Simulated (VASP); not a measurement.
# ScBiSb (P1) in VASP: single point with PBE

Aim: the single point of ScBiSb with PBE.

All numbers are computed with VASP 6.6.1; they aren't measurements. Logs are shortened: lines on timing, memory, paths and dates and some standing lists are left out, and cuts for length are marked.

### Step 1. The cell of the first run

The typed cell holds 6 atoms: a = 4.011 Å, b = 4.161 Å, c = 8.905 Å, α = 91.15°, β = 90.43°, γ = 89.19°.

### Step 2. Single point, PBE

Contents of INCAR:

```
SYSTEM = ScBiSb
PREC = Accurate
ENCUT = 400
EDIFF = 1E-6
ISMEAR = 0
SIGMA = 0.1
LREAL = .False.
LASPH = .True.
NELM = 120
ALGO = Normal
ISIF = 2
LWAVE = .False.
LCHARG = .False.
GGA = PE
NBANDS = 40
GGA_COMPAT = .False.
```

Contents of KPOINTS:

```
Automatic mesh
0
Gamma
  4 4 2
  0 0 0
```

Contents of POSCAR:

```
ScBiSb
1.0
    4.0109630000      0.0287690000     -0.0148430000
    0.0287690000      4.1606610000     -0.0409110000
   -0.0329300000     -0.0907660000      8.9044600000
Sc Bi Sb
2 2 2
Direct
    0.2722767746      0.2903219895      0.3108819364
    0.7681435659      0.7187052759      0.7044899417
    0.7662340055      0.2691465094      0.0085733738
    0.2599250173      0.7826483767      0.9957072068
    0.2429937153      0.1995811679      0.6127103520
    0.7859347855      0.7986454964      0.3879616525
```

Potentials or basis: VASP PAW PBE potentials, release 64 (Sc_sv, Bi_d, Sb).

On the command line:

```sh
$ cat potpaw_PBE.64/Sc_sv/POTCAR potpaw_PBE.64/Bi_d/POTCAR potpaw_PBE.64/Sb/POTCAR > POTCAR
$ mpirun -np 1 vasp_std > vasp.out
```

OUTCAR:

```text
SYSTEM = ScBiSb
   PREC = Accurate
   ENCUT = 400
   EDIFF = 1E-6
   ISMEAR = 0
   LREAL = .False.
   LASPH = .True.
   NELM = 120
   ISIF = 2
   GGA = PE

 ion  position               nearest neighbor table
   1  0.272  0.290  0.311-   5 2.73   6 2.93   6 2.94   6 2.97   6 3.04   3 3.35   3 3.36   4 3.48
                             4 3.51
   2  0.768  0.719  0.704-   6 2.85   5 2.91   5 2.97   5 3.00   5 3.13   4 3.26   4 3.31   3 3.32
                             3 3.51
   3  0.766  0.269  0.009-   4 2.81   4 2.89   4 2.93   4 2.94   2 3.32   1 3.35   1 3.36   2 3.51

   4  0.260  0.783  0.996-   3 2.81   3 2.89   3 2.93   3 2.94   2 3.26   2 3.31   1 3.48   1 3.51

   5  0.243  0.200  0.613-   1 2.73   2 2.91   2 2.97   2 3.00   2 3.13   6 3.17   6 3.37   6 3.69

   6  0.786  0.799  0.388-   2 2.85   1 2.93   1 2.94   1 2.97   1 3.04   5 3.17   5 3.37   5 3.69

  LATTYP: Found a triclinic cell.
 ALAT       =     4.1609615862
 B/A-ratio  =     2.8997431822
 C/A-ratio  =     0.9639823759
 COS(alpha) =     0.0042261578
 COS(beta)  =     0.0141220252
 COS(gamma) =     0.6749192336

  Lattice vectors:

 A1 = (   0.0287690000,   4.1606610000,  -0.0409110000)
 A2 = (   0.0246080000,   8.2305560000,   8.8226380000)
 A3 = (   4.0109630000,   0.0287690000,  -0.0148430000)

Analysis of symmetry for initial positions (statically):
=====================================================================
 Subroutine PRICEL returns:
 Original cell was already a primitive cell.

 Routine SETGRP: Setting up the symmetry group for a
 triclinic supercell.

 Subroutine GETGRP returns: Found  1 space group operations
 (whereof  1 operations were pure point group operations)
 out of a pool of  2 trial point group operations.

The static configuration has the point symmetry C_1 .

Analysis of symmetry for dynamics (positions and initial velocities):
=====================================================================
 Subroutine PRICEL returns:
 Original cell was already a primitive cell.

 Routine SETGRP: Setting up the symmetry group for a
 triclinic supercell.

 Subroutine GETGRP returns: Found  1 space group operations
 (whereof  1 operations were pure point group operations)
 out of a pool of  2 trial point group operations.

The dynamic configuration has the point symmetry C_1 .

 Subroutine INISYM returns: Found  1 space group operations
 (whereof  1 operations are pure point group operations),
 and found     1 'primitive' translations
[... 99 lines left out ...]
   LREAL  =      F    real-space projection
   EDIFFG = 0.1E-04   stopping-criterion for IOM
   NSW    =      0    number of steps for IOM
   IBRION =     -1    ionic relax: 0-MD 1-quasi-New 2-CG
   NFREE  =      0    steps in history (QN), initial steepest desc. (CG)
   ISIF   =      2    stress and relaxation
   ISYM   =      2    0-nonsym 1-usesym 2-fastsym
   POTIM  = 0.5000    time-step for ionic-motion
   TEBEG  =    0.0;   TEEND  =   0.0 temperature during run
   PSTRESS=    0.0 pullay stress
   NELECT =      62.0000    total number of electrons
   NUPDOWN=      -1.0000    fix difference up-down
   EMIN   =  10.00;   EMAX   =-10.00  energy-range for DOS
   EFERMI =   0.00;   METHOD = LEGACY
   ISMEAR =     0;   SIGMA  =   0.10  broadening in eV -4-tet -1-fermi 0-gaus
   EFERMI_NEDOS =   21; number of points for ismear=-14 and -15
   IALGO  =     38    algorithm
   IMIX   =      4    mixing-type and parameters
     AMIX     =   0.40;   BMIX     =  1.00
     AMIX_MAG =   1.60;   BMIX_MAG =  1.00
  volume/ion in A,a.u.               =      24.76       167.11
  Fermi-wavevector in a.u.,A,eV,Ry     =   1.223365  2.311825 20.362785  1.496622
  Thomas-Fermi vector in A             =   2.358479
   LORBIT       =      0    0 simple, 1 ext, 2 COOP (PROOUT), +10 PAW based schemes
   GGA     = PE    functional components
   LHFCALC =     F    Hartree Fock is set to
   AEXX    =    0.0000 exact exchange contribution
   IVDW    =     0    specifies the selected vdW correction
   LEPSILON=     F    determine dielectric tensor
   LRPA    =     F    only Hartree local field effects (RPA)
 non-spin polarized calculation
 Gauss-broadening in eV      SIGMA  =   0.10
  energy-cutoff  :      400.00
  volume of cell :      148.58
 maximum number of plane-waves:      2718
 NGX is ok and might be reduce to    28
   NGX = 13   NGY = 13   NGZ = 29

 number of electron      62.0000002 magnetization

 Free energy of the ion-electron system (eV)
  ---------------------------------------------------
  ext. energy  EPLUGINS =         0.00000000
  ---------------------------------------------------
  free energy    TOTEN  =       -29.95677682 eV

  energy without entropy =      -29.93435039  energy(sigma->0) =      -29.94556361

 E-fermi :   7.7441     XC(G=0): -10.5296

 val. band max:        7.7130132262   @ k =   0.5000   0.5000   0.0000
 cond. band min:       7.7638945339   @ k =   0.2500   0.2500   0.0000
 fundamental gap:      0.0508813077
 Fermi energy:         7.7441205280

 k-point     1 :       0.0000    0.0000    0.0000
  band No.  band energies     occupation
      1     -41.8640      2.00000
      2     -41.8298      2.00000
      3     -20.5630      2.00000
      4     -20.5321      2.00000
      5     -20.4979      2.00000
      6     -20.4839      2.00000
[... 849 lines left out ...]
     39      10.4430      0.00000
     40      10.4839      0.00000

------------------------ aborting loop because EDIFF is reached ----------------------------------------

  FORCE on cell =-STRESS in cart. coord.  units (eV):
  Direction    XX          YY          ZZ          XY          YZ          ZX
  --------------------------------------------------------------------------------------
  -------------------------------------------------------------------------------------
  Total       10.3796857     11.6579988      5.9182289     -1.3121503     -1.4975702     -0.7770521
  in kB      111.9301280    125.7149148     63.8196708    -14.1496723    -16.1491619     -8.3794005
  external PRESSURE =     100.4882379 kB  Pullay stress =       0.0000000 kB

 VOLUME and BASIS-vectors are now :
 -----------------------------------------------------------------------------
  energy-cutoff  :      400.00
  volume of cell :      148.58
      direct lattice vectors                 reciprocal lattice vectors
     4.010963000  0.028769000 -0.014843000     0.249332335 -0.001715120  0.000904585
     0.028769000  4.160661000 -0.040911000    -0.001715120  0.240382316  0.002443951
    -0.032930000 -0.090766000  8.904460000     0.000407736  0.001101563  0.112316009

 POSITION                                       TOTAL-FORCE (eV/Angst)
 -----------------------------------------------------------------------------------
      1.09021      1.18755      2.75232         0.192555      0.053904     -1.728479
      3.07847      2.94844      6.23230        -0.331934     -0.035127      0.952105
      3.08080      1.14109      0.05396        -0.232859      0.276498      0.117583
      1.03228      3.17344      8.83036         0.278850     -0.382465     -0.021648
      0.96020      0.78177      5.44408         0.264876     -0.058921      1.305044
      3.16256      3.31029      3.41025        -0.171488      0.146111     -0.624605
 -----------------------------------------------------------------------------------
    total drift:                                0.000758     -0.000355     -0.000103

  FREE ENERGIE OF THE ION-ELECTRON SYSTEM (eV)
  ---------------------------------------------------
  free  energy   TOTEN  =       -29.9567768216 eV

  energy  without entropy=      -29.9343503909  energy(sigma->0) =      -29.94556361
```

OSZICAR:

```text
N       E                     dE             d eps       ncg     rms          rms(c)
DAV:   1     0.791334020959E+03    0.79133E+03   -0.25017E+04  1600   0.140E+03
DAV:   2     0.575347355933E+02   -0.73380E+03   -0.72073E+03  1632   0.528E+02
DAV:   3    -0.280393823858E+02   -0.85574E+02   -0.82548E+02  2344   0.203E+02
DAV:   4    -0.325274456278E+02   -0.44881E+01   -0.44457E+01  2528   0.476E+01
DAV:   5    -0.326531290943E+02   -0.12568E+00   -0.12539E+00  2544   0.797E+00    0.102E+01
DAV:   6    -0.299826940268E+02    0.26704E+01   -0.12298E+01  2360   0.195E+01    0.308E+00
DAV:   7    -0.299786336945E+02    0.40603E-02   -0.53482E-01  2256   0.454E+00    0.225E+00
DAV:   8    -0.299609800329E+02    0.17654E-01   -0.79912E-02  2672   0.203E+00    0.546E-01
DAV:   9    -0.299579999071E+02    0.29801E-02   -0.42041E-02  2336   0.127E+00    0.273E-01
DAV:  10    -0.299567554042E+02    0.12445E-02   -0.59127E-03  2376   0.634E-01    0.109E-01
DAV:  11    -0.299567490671E+02    0.63371E-05   -0.48725E-04  2296   0.165E-01    0.517E-02
DAV:  12    -0.299567801471E+02   -0.31080E-04   -0.92108E-05  2456   0.773E-02    0.106E-02
DAV:  13    -0.299567786919E+02    0.14552E-05   -0.13420E-05  2256   0.339E-02    0.524E-03
DAV:  14    -0.299567765603E+02    0.21316E-05   -0.11048E-06  1256   0.996E-03    0.209E-03
DAV:  15    -0.299567768216E+02   -0.26132E-06   -0.35552E-07  1200   0.752E-03
   1 F= -.29956777E+02 E0= -.29945564E+02  d E =-.224264E-01
```

It took 77 s on 1 thread of Intel Xeon 8481C, shared host; peak memory 0.24 GiB.

Results:

```yaml
Free_energy: -29.9568 eV
Pressure: 10.0 GPa
Largest_force: 1.740 eV/Å
Band_gap_on_the_k_mesh: zero (bands 31 and 32 overlap by 1.03 eV)
```

Forces in eV/Å, atoms in the order of the input:
```
Sc   0.193  0.054 -1.728
Sc  -0.332 -0.035  0.952
Bi  -0.233  0.276  0.118
Bi   0.279 -0.382 -0.022
Sb   0.265 -0.059  1.305
Sb  -0.171  0.146 -0.625
```

Caveat: the k points lie up to 0.39 Å⁻¹ apart, too coarse for converged energies and pressures of a metal; spin-orbit coupling is left out, which moves the levels of the heavy elements; forces of over 1 eV/Å act on the atoms, so gaps and moduli don't describe the material at rest.

The gap in the log of VASP goes by the Fermi energy; the results here count the filled bands.